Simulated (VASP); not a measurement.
# I2 in VASP: settings compared

The runs below take I2 through single point, with LDA, revPBE+D3(BJ), PBEsol.

Program: VASP 6.6.1. These are calculated values, not measurements. Logs are shortened: lines on timing, memory, paths and dates and some standing lists are left out, and cuts for length are marked.

### Step 1. The cell of the first run

The cell holds a molecule in a box, 2 atoms: a = 12.980 Å, b = 13.480 Å, c = 13.980 Å, α = 90.00°, β = 90.00°, γ = 90.00°.

### Step 2. Single point, LDA

Contents of INCAR:

```
PREC = Accurate ; ENCUT = 400
EDIFF = 1E-6 ; ISMEAR = 0
SIGMA = 0.005 ; LREAL = False
LASPH = True ; NELM = 120
ALGO = Normal ; ISIF = 2
LWAVE = False ; LCHARG = False
NBANDS = 14 ; GGA_COMPAT = False
NELMDL = -8
```

Contents of KPOINTS:

```
Automatic mesh
0
Gamma
  1 1 1
```

Contents of POSCAR:

```
I
1.0
   12.9797068966      0.0000000000      0.0000000000
    0.0000000000     13.4797068966      0.0000000000
    0.0000000000      0.0000000000     13.9797068966
I
2
Direct
    0.6012407500      0.5404090800      0.5099643100
    0.4080158800      0.4720564300      0.4900388200
```

Potentials or basis: VASP PAW LDA potentials, release 64 (I).

On the command line:

```
cat potpaw_LDA.64/I/POTCAR > POTCAR
mpirun -np 1 vasp_gam > vasp.out
```

OUTCAR:

```text
PREC = Accurate
   ENCUT = 400
   EDIFF = 1E-6
   ISMEAR = 0
   LREAL = False
   LASPH = True
   NELM = 120
   ISIF = 2
   NELMDL = -8

 ion  position               nearest neighbor table
   1  0.601  0.540  0.510-   2 2.69
   2  0.408  0.472  0.490-   1 2.69

  LATTYP: Found a simple orthorhombic cell.
 ALAT       =    12.9797068966
 B/A-ratio  =     1.0385216711
 C/A-ratio  =     1.0770433422

  Lattice vectors:

 A1 = (  12.9797068966,   0.0000000000,   0.0000000000)
 A2 = (   0.0000000000,  13.4797068966,   0.0000000000)
 A3 = (   0.0000000000,   0.0000000000,  13.9797068966)

Analysis of symmetry for initial positions (statically):
=====================================================================
 Subroutine PRICEL returns:
 Original cell was already a primitive cell.

 Routine SETGRP: Setting up the symmetry group for a
 simple orthorhombic supercell.

 Subroutine GETGRP returns: Found  2 space group operations
 (whereof  1 operations were pure point group operations)
 out of a pool of  8 trial point group operations.

The static configuration has the point symmetry C_1 .
 The point group associated with its full space group is S_2 .

Analysis of symmetry for dynamics (positions and initial velocities):
=====================================================================
 Subroutine PRICEL returns:
 Original cell was already a primitive cell.

 Routine SETGRP: Setting up the symmetry group for a
 simple orthorhombic supercell.

 Subroutine GETGRP returns: Found  2 space group operations
 (whereof  1 operations were pure point group operations)
 out of a pool of  8 trial point group operations.

The dynamic configuration has the point symmetry C_1 .
 The point group associated with its full space group is S_2 .

 Subroutine INISYM returns: Found  2 space group operations
 (whereof  1 operations are pure point group operations),
 and found     1 'primitive' translations

----------------------------------------------------------------------------------------

                                     Primitive cell

  volume of cell :    2445.9265

  direct lattice vectors                    reciprocal lattice vectors
    12.979706897  0.000000000  0.000000000     0.077043342  0.000000000  0.000000000
     0.000000000 13.479706897  0.000000000     0.000000000  0.074185589  0.000000000
     0.000000000  0.000000000 13.979706897     0.000000000  0.000000000  0.071532258

  length of vectors
    12.979706897 13.479706897 13.979706897     0.077043342  0.074185589  0.071532258

  position of ions in fractional coordinates (direct lattice)
     0.601240750  0.540409080  0.509964310
     0.408015880  0.472056430  0.490038820

  ion indices of the primitive-cell ions
   primitive index   ion index
                 1           1
                 2           2

----------------------------------------------------------------------------------------

 KPOINTS: Automatic mesh

Automatic generation of k-mesh.
 Grid dimensions read from file:
 generate k-points for:    1    1    1

 Generating k-lattice:

  Cartesian coordinates                     Fractional coordinates (reciprocal lattice)
     0.077043342  0.000000000  0.000000000     1.000000000  0.000000000  0.000000000
     0.000000000  0.074185589  0.000000000     0.000000000  1.000000000  0.000000000
     0.000000000  0.000000000  0.071532258     0.000000000  0.000000000  1.000000000

  Length of vectors
     0.077043342  0.074185589  0.071532258

  Shift w.r.t. Gamma in fractional coordinates (k-lattice)
     0.000000000  0.000000000  0.000000000

 Subroutine IBZKPT returns following result:
 ===========================================

 Found      1 irreducible k-points:

 Following reciprocal coordinates:
            Coordinates               Weight
  0.000000  0.000000  0.000000      1.000000
   k-points           NKPTS =      1   k-points in BZ     NKDIM =      1   number of bands    NBANDS=     14
   number of dos      NEDOS =    301   number of ions     NIONS =      2
   total plane-waves  NPLWV = 777600
   dimension x,y,z NGX =    90 NGY =   90 NGZ =   96
   dimension x,y,z NGXF=   180 NGYF=  180 NGZF=  192
   ions per type =               2
   NGX,Y,Z   is equivalent  to a cutoff of  11.53, 11.10, 11.42 a.u.
   NGXF,Y,Z  is equivalent  to a cutoff of  23.05, 22.20, 22.83 a.u.
 SYSTEM =  unknown system
   PREC   = accura    normal or accurate (medium, high low for compatibility)
   ISTART =      0    job   : 0-new  1-cont  2-samecut
   ICHARG =      2    charge: 1-file 2-atom 10-const
   ISPIN  =      1    spin polarized calculation?
   LNONCOLLINEAR =      F non collinear calculations
   LSORBIT =      F    spin-orbit coupling
   LASPH  =      T    aspherical Exc in radial PAW
   ENCUT  =  400.0 eV  29.40 Ry    5.42 a.u.  21.17 21.98 22.80*2*pi/ulx,y,z
   NELM   =    120;   NELMIN=  2; NELMDL= -8     # of ELM steps
   EDIFF  = 0.1E-05   stopping-criterion for ELM
   LREAL  =      F    real-space projection
   EDIFFG = 0.1E-04   stopping-criterion for IOM
   NSW    =      0    number of steps for IOM
   IBRION =     -1    ionic relax: 0-MD 1-quasi-New 2-CG
   NFREE  =      0    steps in history (QN), initial steepest desc. (CG)
   ISIF   =      2    stress and relaxation
   ISYM   =      2    0-nonsym 1-usesym 2-fastsym
   POTIM  = 0.5000    time-step for ionic-motion
   TEBEG  =    0.0;   TEEND  =   0.0 temperature during run
   PSTRESS=    0.0 pullay stress
   NELECT =      14.0000    total number of electrons
   NUPDOWN=      -1.0000    fix difference up-down
   EMIN   =  10.00;   EMAX   =-10.00  energy-range for DOS
   EFERMI =   0.00;   METHOD = LEGACY
   ISMEAR =     0;   SIGMA  =   0.01  broadening in eV -4-tet -1-fermi 0-gaus
   EFERMI_NEDOS =   21; number of points for ismear=-14 and -15
   IALGO  =     38    algorithm
   IMIX   =      4    mixing-type and parameters
     AMIX     =   0.40;   BMIX     =  1.00
     AMIX_MAG =   1.60;   BMIX_MAG =  1.00
  volume/ion in A,a.u.               =    1222.96      8252.96
  Fermi-wavevector in a.u.,A,eV,Ry     =   0.292844  0.553395  1.166803  0.085758
  Thomas-Fermi vector in A             =   1.153910
   LORBIT       =      0    0 simple, 1 ext, 2 COOP (PROOUT), +10 PAW based schemes
   GGA     = CA    functional components
   LHFCALC =     F    Hartree Fock is set to
   AEXX    =    0.0000 exact exchange contribution
   IVDW    =     0    specifies the selected vdW correction
   LEPSILON=     F    determine dielectric tensor
   LRPA    =     F    only Hartree local field effects (RPA)
 non-spin polarized calculation
 Gauss-broadening in eV      SIGMA  =   0.01
  energy-cutoff  :      400.00
  volume of cell :     2445.93
 maximum number of plane-waves:     22175
 NGX is ok and might be reduce to    90

 number of electron      13.9999999 magnetization

 Free energy of the ion-electron system (eV)
  ---------------------------------------------------
  ext. energy  EPLUGINS =         0.00000000
  ---------------------------------------------------
  free energy    TOTEN  =        -2.98644249 eV

  energy without entropy =       -2.98644249  energy(sigma->0) =       -2.98644249

 E-fermi :  -6.1148     XC(G=0):  -0.5966

 val. band max:       -6.1520644354   @ k =   0.0000   0.0000   0.0000
 cond. band min:      -4.4253108454   @ k =   0.0000   0.0000   0.0000
 fundamental gap:      1.7267535900
 Fermi energy:        -6.1147675802

 k-point     1 :       0.0000    0.0000    0.0000
  band No.  band energies     occupation
      1     -18.7672      2.00000
      2     -16.6152      2.00000
      3      -9.5071      2.00000
      4      -7.7443      2.00000
      5      -7.7440      2.00000
      6      -6.1524      2.00000
      7      -6.1521      2.00000
      8      -4.4253      0.00000
      9      -0.4161      0.00000
     10       0.5019      0.00000
     11       0.6218      0.00000
     12       0.6567      0.00000
     13       0.7170      0.00000
     14       0.7431      0.00000

------------------------ aborting loop because EDIFF is reached ----------------------------------------

  FORCE on cell =-STRESS in cart. coord.  units (eV):
  Direction    XX          YY          ZZ          XY          YZ          ZX
  --------------------------------------------------------------------------------------
  -------------------------------------------------------------------------------------
  Total       -1.0715571     -0.1493454     -0.0195370     -0.3914994     -0.0432531     -0.1183118
  in kB       -0.7019118     -0.0978271     -0.0127975     -0.2564474     -0.0283325     -0.0774989
  external PRESSURE =      -0.2708455 kB  Pullay stress =       0.0000000 kB

 VOLUME and BASIS-vectors are now :
 -----------------------------------------------------------------------------
  energy-cutoff  :      400.00
  volume of cell :     2445.93
      direct lattice vectors                 reciprocal lattice vectors
    12.979706897  0.000000000  0.000000000     0.077043342  0.000000000  0.000000000
     0.000000000 13.479706897  0.000000000     0.000000000  0.074185589  0.000000000
     0.000000000  0.000000000 13.979706897     0.000000000  0.000000000  0.071532258

 POSITION                                       TOTAL-FORCE (eV/Angst)
 -----------------------------------------------------------------------------------
      7.80393      7.28456      7.12915        -0.425459     -0.155589     -0.047072
      5.29593      6.36318      6.85060         0.425459      0.155589      0.047072
 -----------------------------------------------------------------------------------
    total drift:                                0.000000     -0.000001      0.000000

  FREE ENERGIE OF THE ION-ELECTRON SYSTEM (eV)
  ---------------------------------------------------
  free  energy   TOTEN  =        -2.9864424889 eV

  energy  without entropy=       -2.9864424889  energy(sigma->0) =       -2.98644249
```

It took 1.8 min on 1 thread of Intel Xeon 8481C, shared host; peak memory 0.76 GiB.

What came out:

```
Free energy                     : -2.9864 eV
Largest force                   : 0.455 eV/Å
Gap between the frontier levels : 1.73 eV
```

Forces in eV/Å, atoms in the order of the input:
```
I   -0.425 -0.156 -0.047
I    0.425  0.156  0.047
```

Levels at points of the mesh, in eV from the valence-band top:
| k point | band 5 | band 6 | band 7 | band 8 | band 9 | band 10 |
| --- | --- | --- | --- | --- | --- | --- |
| (0.00, 0.00, 0.00) | -1.59 | 0.00 | 0.00 | 1.73 | 5.74 | 6.65 |

Caveat: spin-orbit coupling is left out, which moves the levels of the heavy elements.

### Step 3. Single point, revPBE+D3(BJ)

Contents of INCAR:

```
ALGO = Normal
EDIFF = 1E-6
ENCUT = 400
GGA = RE
GGA_COMPAT = F
ISIF = 2
ISMEAR = 0
IVDW = 12
LASPH = T
LCHARG = F
LREAL = F
LWAVE = F
NBANDS = 14
NELM = 120
NELMDL = -8
PREC = Accurate
SIGMA = 0.005
```

Contents of KPOINTS:

```
k-points
0
Gamma
  1 1 1
```

POSCAR is that of step 2.

Potentials or basis: VASP PAW PBE potentials, release 64 (I).

On the command line:

```
cat potpaw_PBE.64/I/POTCAR > POTCAR
mpirun -np 1 vasp_gam > vasp.out
```

OUTCAR:

```text
EDIFF = 1E-6
   ENCUT = 400
   GGA = RE
   ISIF = 2
   ISMEAR = 0
   IVDW = 12
   LASPH = T
   LREAL = F
   NELM = 120
   NELMDL = -8
   PREC = Accurate
 IVDW          = 12

 ion  position               nearest neighbor table
   1  0.601  0.540  0.510-   2 2.69
   2  0.408  0.472  0.490-   1 2.69

  LATTYP: Found a simple orthorhombic cell.
 ALAT       =    12.9797068966
 B/A-ratio  =     1.0385216711
 C/A-ratio  =     1.0770433422

  Lattice vectors:

 A1 = (  12.9797068966,   0.0000000000,   0.0000000000)
 A2 = (   0.0000000000,  13.4797068966,   0.0000000000)
 A3 = (   0.0000000000,   0.0000000000,  13.9797068966)

Analysis of symmetry for initial positions (statically):
=====================================================================
 Subroutine PRICEL returns:
 Original cell was already a primitive cell.

 Routine SETGRP: Setting up the symmetry group for a
 simple orthorhombic supercell.

 Subroutine GETGRP returns: Found  2 space group operations
 (whereof  1 operations were pure point group operations)
 out of a pool of  8 trial point group operations.

The static configuration has the point symmetry C_1 .
 The point group associated with its full space group is S_2 .

Analysis of symmetry for dynamics (positions and initial velocities):
=====================================================================
 Subroutine PRICEL returns:
 Original cell was already a primitive cell.

 Routine SETGRP: Setting up the symmetry group for a
 simple orthorhombic supercell.

 Subroutine GETGRP returns: Found  2 space group operations
 (whereof  1 operations were pure point group operations)
 out of a pool of  8 trial point group operations.

The dynamic configuration has the point symmetry C_1 .
 The point group associated with its full space group is S_2 .
[... 91 lines left out ...]
   EFERMI_NEDOS =   21; number of points for ismear=-14 and -15
   IALGO  =     38    algorithm
   IMIX   =      4    mixing-type and parameters
     AMIX     =   0.40;   BMIX     =  1.00
     AMIX_MAG =   1.60;   BMIX_MAG =  1.00
  volume/ion in A,a.u.               =    1222.96      8252.96
  Fermi-wavevector in a.u.,A,eV,Ry     =   0.292844  0.553395  1.166803  0.085758
  Thomas-Fermi vector in A             =   1.153910
   LORBIT       =      0    0 simple, 1 ext, 2 COOP (PROOUT), +10 PAW based schemes
   GGA     = RE    functional components
   LHFCALC =     F    Hartree Fock is set to
   AEXX    =    0.0000 exact exchange contribution
   IVDW    =    12    specifies the selected vdW correction
   LEPSILON=     F    determine dielectric tensor
   LRPA    =     F    only Hartree local field effects (RPA)
 non-spin polarized calculation
 Gauss-broadening in eV      SIGMA  =   0.01
  energy-cutoff  :      400.00
  volume of cell :     2445.93
 maximum number of plane-waves:     22175
 NGX is ok and might be reduce to    90

 number of electron      13.9999999 magnetization

 Free energy of the ion-electron system (eV)
  ---------------------------------------------------
  ext. energy  EPLUGINS =         0.00000000
  ---------------------------------------------------
  free energy    TOTEN  =        -2.52052605 eV

  energy without entropy =       -2.52052605  energy(sigma->0) =       -2.52052605

 E-fermi :  -5.9238     XC(G=0):  -0.6538

 val. band max:       -5.9546106311   @ k =   0.0000   0.0000   0.0000
 cond. band min:      -4.1095937577   @ k =   0.0000   0.0000   0.0000
 fundamental gap:      1.8450168734
 Fermi energy:        -5.9237573325

 k-point     1 :       0.0000    0.0000    0.0000
  band No.  band energies     occupation
      1     -18.4783      2.00000
      2     -16.3255      2.00000
      3      -9.2447      2.00000
      4      -7.5263      2.00000
      5      -7.5260      2.00000
      6      -5.9550      2.00000
      7      -5.9546      2.00000
      8      -4.1096      0.00000
      9      -0.4302      0.00000
     10       0.5014      0.00000
     11       0.5152      0.00000
     12       0.5435      0.00000
     13       0.6307      0.00000
     14       0.6646      0.00000

------------------------ aborting loop because EDIFF is reached ----------------------------------------

 Edisp (eV)   -0.09996

 E8    (eV) :    -0.0749

  FORCE on cell =-STRESS in cart. coord.  units (eV):
  Direction    XX          YY          ZZ          XY          YZ          ZX
  --------------------------------------------------------------------------------------
  -------------------------------------------------------------------------------------
  Total       0.14603     0.01340    -0.00604     0.05720     0.00657     0.01733
  in kB       0.09565     0.00878    -0.00396     0.03747     0.00430     0.01135
  external pressure =        0.03 kB  Pullay stress =        0.00 kB

 VOLUME and BASIS-vectors are now :
 -----------------------------------------------------------------------------
  energy-cutoff  :      400.00
  volume of cell :     2445.93
      direct lattice vectors                 reciprocal lattice vectors
    12.979706897  0.000000000  0.000000000     0.077043342  0.000000000  0.000000000
     0.000000000 13.479706897  0.000000000     0.000000000  0.074185589  0.000000000
     0.000000000  0.000000000 13.979706897     0.000000000  0.000000000  0.071532258

 POSITION                                       TOTAL-FORCE (eV/Angst)
 -----------------------------------------------------------------------------------
      7.80393      7.28456      7.12915         0.061415      0.023230      0.006980
      5.29593      6.36318      6.85060        -0.061415     -0.023230     -0.006980
 -----------------------------------------------------------------------------------
    total drift:                               -0.000000     -0.000001      0.000000

  FREE ENERGIE OF THE ION-ELECTRON SYSTEM (eV)
  ---------------------------------------------------
  free  energy   TOTEN  =        -2.6204894921 eV

  energy  without entropy=       -2.6204894921  energy(sigma->0) =       -2.62048949
```

Wall time 99 s (1 thread of Intel Xeon 8481C, shared host); peak memory 1.2 GiB.

Results:

| Property | Result |
| --- | --- |
| Free energy | -2.6205 eV |
| Largest force | 0.066 eV/Å |
| Gap between the frontier levels | 1.84 eV |
| Dispersion energy per atom | -0.050 eV |

Forces on the atoms (eV/Å):
```
I    0.061  0.023  0.007
I   -0.061 -0.023 -0.007
```

Caveat: the PAW data sets were made with another functional, which shifts forces and pressure a little; spin-orbit coupling is left out, which moves the levels of the heavy elements.

### Step 4. Single point, PBEsol

Contents of INCAR:

```
SYSTEM = I
PREC = Accurate
ENCUT = 400
EDIFF = 1E-6
ISMEAR = 0
SIGMA = 0.005
LREAL = .False.
LASPH = .True.
NELM = 120
ALGO = Normal
ISIF = 2
LWAVE = .False.
LCHARG = .False.
GGA = PS
NBANDS = 14
GGA_COMPAT = .False.
NELMDL = -8
```

Contents of KPOINTS:

```
regular mesh
0
Gamma
  1 1 1
  0 0 0
```

POSCAR is that of step 3.

On the command line:

```
cat potpaw_PBE.64/I/POTCAR > POTCAR
mpirun -np 1 vasp_gam > vasp.out
```

Wall time 2.4 min (1 thread of Intel Xeon (Emerald Rapids), shared host); peak memory 1.2 GiB.

Results (log left out):

- Free energy: -2.8784 eV
- Largest force: 0.301 eV/Å
- Gap between the frontier levels: 1.79 eV

Forces in eV/Å, atoms in the order of the input:
```
I   -0.281 -0.103 -0.031
I    0.281  0.103  0.031
```

Levels at points of the mesh, in eV from the valence-band top:
| k point | band 4 | band 5 | band 6 | band 7 | band 8 | band 9 | band 10 | band 11 |
| --- | --- | --- | --- | --- | --- | --- | --- | --- |
| (0.00, 0.00, 0.00) | -1.59 | -1.59 | 0.00 | 0.00 | 1.79 | 5.68 | 6.57 | 6.65 |

Caveat: the PAW data sets were made with another functional, which shifts forces and pressure a little; spin-orbit coupling is left out, which moves the levels of the heavy elements.

### Step 5. The runs side by side

| level | potentials or basis | gap on the mesh (eV) | largest force (eV/Å) |
| --- | --- | --- | --- |
| LDA | VASP PAW LDA potentials, release 64 (I) | 1.73 | 0.46 |
| revPBE+D3(BJ) | VASP PAW PBE potentials, release 64 (I) | 1.84 | 0.07 |
| PBEsol | VASP PAW PBE potentials, release 64 (I) | 1.79 | 0.30 |

Alike in all rows: task single point; no spin polarisation; cell as given; k mesh 1 × 1 × 1; cutoff (eV) 400; smearing gaussian 0.005 eV.

Caveats: spin-orbit coupling is left out, which moves the levels of the heavy elements; the PAW data sets were made with another functional, which shifts forces and pressure a little (at least some runs).

Total energies depend on the potentials used, so only differences within one code and one set of settings carry meaning.
